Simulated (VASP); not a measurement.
Write the native input for VASP 6.6.1 that does the following.

| Quantity | Value |
| --- | --- |
| Task | single point |
| Functional | PBE |
| Potentials or basis | VASP PAW PBE potentials, release 64 (Ta_pv, As) |
| Cutoff | 500 eV |
| k mesh | 3 × 3 × 2 |
| Occupations | gaussian, width 0.2 eV |
| Spin | no spin polarisation |
| Dipole correction | no |
| Further INCAR settings | ALGO = Normal; EDIFF = 1e-06; NBANDS = 36 |

The structure of TaAs3 lies in POSCAR:

```
TaAs3
1.0
    3.8202578972      0.0000000000      0.0000000000
    0.0000000000      3.8202578972      0.0000000000
    0.0000000000      0.0000000000     10.2969203734
Ta As
2 6
Direct
    0.0000000000      0.5000000000      0.0000000000
    0.5000000000      0.0000000000      0.5000000000
    0.2642371424      0.2642371424      0.7500000000
    0.7357628576      0.7357628576      0.7500000000
    0.7357628576      0.2642371424      0.2500000000
    0.2642371424      0.7357628576      0.2500000000
    0.0000000000      0.5000000000      0.5000000000
    0.5000000000      0.0000000000      0.0000000000
```

The cell was generated, and may not be a known phase.

One way to write it, as run:

INCAR

```
PREC     = Accurate       # precision mode
ENCUT    = 500            # plane-wave cutoff, eV
EDIFF    = 1E-6           # SCF threshold, eV
ISMEAR   = 0              # smearing method
SIGMA    = 0.2            # smearing width, eV
LREAL    = F              # projectors in reciprocal space
LASPH    = T              # aspherical terms in the spheres
NELM     = 120            # most SCF steps
ALGO     = Normal         # electronic algorithm
ISIF     = 2              # what is computed and relaxed
LWAVE    = F              # write WAVECAR
LCHARG   = F              # write CHGCAR
GGA      = PE             # functional
NBANDS   = 36             # bands
GGA_COMPAT= F
```

KPOINTS

```
regular mesh
0
Gamma
  3 3 2
```

Potentials or basis: VASP PAW PBE potentials, release 64 (Ta_pv, As).

The run is started by

```sh
$ cat potpaw_PBE.64/Ta_pv/POTCAR potpaw_PBE.64/As/POTCAR > POTCAR
$ mpirun -np 1 vasp_std > vasp.out
```

Results of the run:

- Pressure: 0.2 GPa
- Largest force: 0.011 eV/Å
- Band gap on the k mesh: zero (bands 26 and 27 overlap by 0.92 eV)

Caveat: the k points lie up to 0.55 Å⁻¹ apart, too coarse for converged energies and pressures of a metal; spin-orbit coupling is left out, which moves the levels of the heavy elements.

Wall time 45 s on 1 thread of Intel Xeon 8481C, on a shared host, peak memory 0.25 GiB.
